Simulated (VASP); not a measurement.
Crystal: BaTa3O2.

```xyz
6
Lattice="4.5878 0.0000 0.0000 0.0000 4.5878 0.0000 0.0000 0.0000 5.1794" Properties=species:S:1:pos:R:3 pbc="T T T"
Ba    0.0000    0.0000    0.0000
Ta    2.2939    2.2939    0.0000
Ta    0.0000    2.2939    2.7084
Ta    2.2939    0.0000    2.4710
O     0.0000    2.2939    4.6607
O     2.2939    0.0000    0.5187
```

The cell was generated, and may not be a known phase.

```yaml
Program: VASP 6.6.1
Task: relaxation of cell and atoms
Functional: PBE
Potentials_or_basis: VASP PAW PBE potentials, release 64 (Ba_sv, Ta_pv, O)
Cutoff: 600 eV
k_mesh: 4 × 4 × 4
Occupations: gaussian, width 0.1 eV
Spin: no spin polarisation
```

At the start: pressure 2.9 GPa; volume 18.17 Å³/atom.

Q: Where does the relaxation end?

A: Over 6 steps the energy falls by 4.8 meV/atom and the volume is 18.65 Å³/atom (+2.6 %); space group P-4m2 (No. 115, to 0.1 Å) before and after.

The path:
```csv
step,energy change (eV),largest force (eV/Å),pressure (GPa),volume (Å³)
1,0.0000,0.1306,2.90,109.01
2,-0.0040,0.4281,-2.86,114.29
3,-0.0255,0.2859,-0.22,111.72
4,-0.0262,0.2232,0.29,111.92
5,-0.0284,0.0526,0.04,111.83
6,-0.0291,0.0377,0.02,111.90
```

Final structure:
```yaml
crystal:
  lattice:
    - [4.63439, 0.00000, 0.00000]
    - [0.00000, 4.63439, 0.00000]
    - [0.00000, 0.00000, 5.21025]
  atoms:
    - { symbol: Ba, position: [0.00000, 0.00000, 0.00000] }
    - { symbol: Ta, position: [0.50000, 0.50000, 0.00000] }
    - { symbol: Ta, position: [0.00000, 0.50000, 0.52550] }
    - { symbol: Ta, position: [0.50000, 0.00000, 0.47450] }
    - { symbol: O, position: [0.00000, 0.50000, 0.89897] }
    - { symbol: O, position: [0.50000, 0.00000, 0.10103] }
```

Cost: the PBE cell relaxation behind this (6 atoms in its input) took 5.2 min of wall time on one MPI rank of Intel Xeon Platinum 8488C (Sapphire Rapids). The command was `mpirun -np 1 vasp_std > vasp.out`. The host was shared with other jobs, which can slow a run.
